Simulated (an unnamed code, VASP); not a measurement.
B: VASP beside the unnamed code

INCAR

```
PREC = Accurate
ENCUT = 500
EDIFF = 1E-6
ISMEAR = -1
SIGMA = 0.08
LREAL = False
LASPH = True
NELM = 120
ALGO = Normal
ISIF = 2
LWAVE = False
LCHARG = False
GGA = PE
NBANDS = 8
GGA_COMPAT = False
```

Contents of KPOINTS:

```
Automatic mesh
0
Gamma
  24 24 24
```

The input POSCAR:

```
B
1.0
    0.0000000000      1.3232317859      1.3232317859
    1.3232317859      0.0000000000      1.3232317859
    1.3232317859      1.3232317859      0.0000000000
B
1
Direct
    0.0000000000      0.0000000000      0.0000000000
```

Input for the unnamed code:

```yaml
crystal:
  lattice:
    - [0.0, 1.3232317859, 1.3232317859]
    - [1.3232317859, 0.0, 1.3232317859]
    - [1.3232317859, 1.3232317859, 0.0]
  atoms:
    - { symbol: B, position: [0.0, 0.0, 0.0] }
kpoints:
  mp_grid: { grid: [24, 24, 24] }
scf:
  occupations: { method: fermi_dirac, width: 0.08 }
hamiltonian:
  xc: pbe
  pseudopotentials: { kind: paw }
output:
  forces: true
  stress: true
  eigenvalues: true
```

Change from the starting cell: volume scaled by 0.787, to set the pressure.

Alike in both runs: task single point; functional PBE; k mesh 24 × 24 × 24; occupations fermi-dirac, width 0.08 eV; no spin polarisation.

```csv
,VASP,unnamed code
version,VASP 6.6.1,unnamed code
potentials or method,"VASP PAW PBE potentials, release 64 (B)","PAW with the unnamed code's default frozen-core files, scalar-relativistic"
plane-wave cutoff (eV),500,420
valence electrons in the cell,3,3
```

```tsv
	VASP	unnamed code	unnamed code less VASP
pressure (GPa)	101.0	101.1	+0.06
```

Both programs put the cell under a high pressure, so it lies far from rest at this level.

Noted on VASP's run: the cell as given lies far from equilibrium.

How long it took:

- unnamed code: 2.9 s of wall time on 1 thread of an Intel Xeon Platinum 8488C (Sapphire Rapids), started by `dft run input.yaml --threads 1 --pin off --max-ram 3584MiB --backend cpu --events-out ev --progress --plain --runs-dir out`.

Each time is that of a single run on a shared host, so it is rough. A run may also have computed things that aren't shown. The unnamed code was a development build.
